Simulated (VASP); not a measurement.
Set up this calculation in VASP 6.6.1, as the native input.

| Item | Value |
| --- | --- |
| Task | single point |
| Functional | PBE |
| Potentials or basis | VASP PAW PBE potentials, release 64 (Hf_pv, O) |
| Cutoff | 520 eV |
| k mesh | 6 × 6 × 4 |
| Occupations | gaussian, width 0.05 eV |
| Spin | no spin polarisation |
| Dipole correction | no |
| Further INCAR settings | ALGO = Normal; EDIFF = 1e-06; NBANDS = 31 |

The structure of HfO2 lies in POSCAR:

```
HfO2
1.0
    3.6043047840      0.0000000000      0.0000000000
    0.0000000000      3.6043047840      0.0000000000
    0.0000000000      0.0000000000      5.2639672632
Hf O
2 4
Direct
    0.5000000000      0.5000000000      0.5000000000
    0.0000000000      0.0000000000      0.0000000000
    0.0000000000      0.4870852823      0.7011752200
    0.5000000000     -0.0129147177      0.8146710304
    0.5000000000     -0.0129147177      0.3146710304
    0.0000000000      0.4870852823      0.2011752200
```

This cell differs from its parent crystal: all O atoms moved +0.062 Å, as atom 3 towards its neighbour atom 2 (Hf) at 2.420 Å.

The input as run:

INCAR

```
SYSTEM = HfO2
ALGO = Normal
EDIFF = 1E-6
ENCUT = 520
GGA = PE
ISIF = 2
ISMEAR = 0
LASPH = .TRUE.
LCHARG = .TRUE.
LELF = .TRUE.
LREAL = .FALSE.
LVHAR = .TRUE.
LWAVE = .FALSE.
NBANDS = 31
NELM = 60
PREC = Accurate
SIGMA = 0.05
```

KPOINTS

```
k-points
0
G
  6 6 4
  0 0 0
```

Potentials or basis: VASP PAW PBE potentials, release 64 (Hf_pv, O).

Command:

```bash
$ cat potpaw_PBE.64/Hf_pv/POTCAR potpaw_PBE.64/O/POTCAR > POTCAR
$ mpirun -np 1 vasp_std > vasp.out
```

It gave:

| Item | Value |
| --- | --- |
| Pressure | -2.7 GPa |
| Largest force | 0.651 eV/Å |
| Band gap on the k mesh | 4.66 eV (least direct gap 4.72 eV) |

Caveat: the cell differs from its parent crystal (all O atoms moved +0.062 Å, as atom 3 towards its neighbour atom 2 (Hf) at 2.420 Å); spin-orbit coupling is left out, which moves the levels of the heavy elements.

Wall time 2.1 min on 1 thread of Intel(R) Xeon(R) Platinum 8259CL CPU @ 2.50GHz (Skylake/Cascade Lake), on a shared host, peak memory 0.24 GiB.
